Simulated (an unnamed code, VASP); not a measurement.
ZnS in VASP and in the unnamed code

Contents of INCAR:

```
SYSTEM = ZnS
ALGO = Normal
EDIFF = 1E-8
ENCUT = 400
GGA = PE
GGA_COMPAT = .FALSE.
ISIF = 2
ISMEAR = -1
LASPH = .TRUE.
LCHARG = .FALSE.
LEFG = .TRUE.
LREAL = .FALSE.
LWAVE = .FALSE.
NBANDS = 26
NELM = 120
PREC = Accurate
SIGMA = 0.03
```

File KPOINTS:

```
k-points
0
G
  8 8 5
  0 0 0
```

The input POSCAR:

```
ZnS
1.0
    3.9253287450      0.0000000000      0.0000000000
   -1.9626643725      3.3994344114      0.0000000000
    0.0000000000      0.0000000000      6.2340000000
Zn S
2 2
Direct
    0.3333333333      0.6666666667      0.0000000000
    0.6666666667      0.3333333333      0.5000000000
    0.3333333333      0.6666666667      0.3850000000
    0.6666666667      0.3333333333      0.8850000000
```

Input for the unnamed code:

```yaml
crystal:
  lattice:
    - [3.925328745, 0.0, 0.0]
    - [-1.9626643725, 3.3994344114, 0.0]
    - [0.0, 0.0, 6.234]
  atoms:
    - { symbol: Zn, position: [0.3333333333, 0.6666666667, 0.0] }
    - { symbol: Zn, position: [0.6666666667, 0.3333333333, 0.5] }
    - { symbol: S, position: [0.3333333333, 0.6666666667, 0.385] }
    - { symbol: S, position: [0.6666666667, 0.3333333333, 0.885] }
kpoints:
  mp_grid: { grid: [8, 8, 5] }
scf:
  occupations: { method: fermi_dirac, width: 0.03 }
hamiltonian:
  xc: pbe
  pseudopotentials: { kind: paw }
output:
  forces: true
  stress: true
  eigenvalues: true
  efg: { contact_densities: true }
```

Change from the starting cell: equal xx and yy strain of +3 %, PAW files.

Alike in both runs: task electric field gradients; functional PBE; k mesh 8 × 8 × 5; occupations fermi-dirac, width 0.03 eV; no spin polarisation.

|  | VASP | unnamed code |
| --- | --- | --- |
| version | VASP 6.6.1 | unnamed code |
| potentials or method | VASP PAW PBE potentials, release 64 (Zn, S) | PAW with the unnamed code's default frozen-core files, scalar-relativistic |
| plane-wave cutoff (eV) | 400 | 420 |
| valence electrons in the cell | 36 | 36 |

VASP gave:

- gap on the k mesh at the Fermi level (eV): 1.92
- pressure (GPa): -2.0
- traceless stress, the component that is largest in VASP (GPa): 1.26
- rms of the force components (eV/Å): 0.084
- size of Vzz on the site where it differs most (V/Å²): 11.0

Estimate the unnamed code's values.

gap on the k mesh at the Fermi level (eV): 1.92; pressure (GPa): -1.9; traceless stress, the component that is largest in VASP (GPa): 1.27; rms of the force components (eV/Å): 0.084; size of Vzz on the site where it differs most (V/Å²): 11.2.

Atom by atom the forces differ by 0.000 eV/Å (rms over components).

Cost of the runs:

- unnamed code: 5.5 s of wall time on 1 thread of an Arm Neoverse V2, started by `dft run input.yaml --threads 1 --pin off --max-ram 4096MiB --backend cpu --events-out ev --progress --plain --runs-dir out`.

Each time is that of a single run on a shared host, so it is rough. A time includes anything else that the run computed. The unnamed code was a development build.
